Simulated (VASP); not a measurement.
Wanted: the native input for a VASP 6.6.1 run.

| Item | Value |
| --- | --- |
| Task | single point |
| Functional | PBE |
| Potentials or basis | VASP PAW PBE potentials, release 64 (W_sv, S) |
| Cutoff | 520 eV |
| k mesh | 12 × 12 × 1 |
| Occupations | fermi-dirac, width 0.02 eV |
| Spin | no spin polarisation |
| Dipole correction | yes |
| Further INCAR settings | ALGO = Normal; EDIFF = 1e-06; NBANDS = 20 |

The structure of WS2 lies in POSCAR:

```
WS2
1.0
    3.1803124565      0.0000000000      0.0000000000
   -1.5901562283      2.6853755948      0.0000000000
    0.0000000000      0.0000000000     30.8325707176
W S
1 2
Direct
    0.3323483633      0.6646967267      0.2918991116
    0.6671591517      0.3343183033      0.3429161681
    0.6671591517      0.3343183033      0.2408820550
```

This cell differs from its parent crystal: uniaxial y strain -2.5%.

The input as run:

INCAR

```
SYSTEM = WS2
PREC = Accurate ; ENCUT = 520
EDIFF = 1E-6 ; ISMEAR = -1
SIGMA = 0.02 ; LREAL = .False.
LASPH = .True. ; NELM = 100
ALGO = Normal ; ISIF = 2
LWAVE = .False. ; LCHARG = .False.
LDIPOL = .True. ; IDIPOL = 3
DIPOL = 0.5 0.5 0.292 ; GGA = PE
NBANDS = 20
```

KPOINTS

```
Automatic mesh
0
Gamma
  12 12 1
  0 0 0
```

Potentials or basis: VASP PAW PBE potentials, release 64 (W_sv, S).

Run with:

```bash
$ cat potpaw_PBE.64/W_sv/POTCAR potpaw_PBE.64/S/POTCAR > POTCAR
$ mpirun -np 1 vasp_std > vasp.out
```

Results of the run:

* Largest force: 0.304 eV/Å
* Band gap on the k mesh: 1.98 eV

Caveat: the cell differs from its parent crystal (uniaxial y strain -2.5%); spin-orbit coupling is left out, which moves the levels of the heavy elements.

It took 3.8 min on 1 thread of Intel(R) Xeon(R) Platinum 8559C (Emerald Rapids) (shared host), peak memory 0.49 GiB.
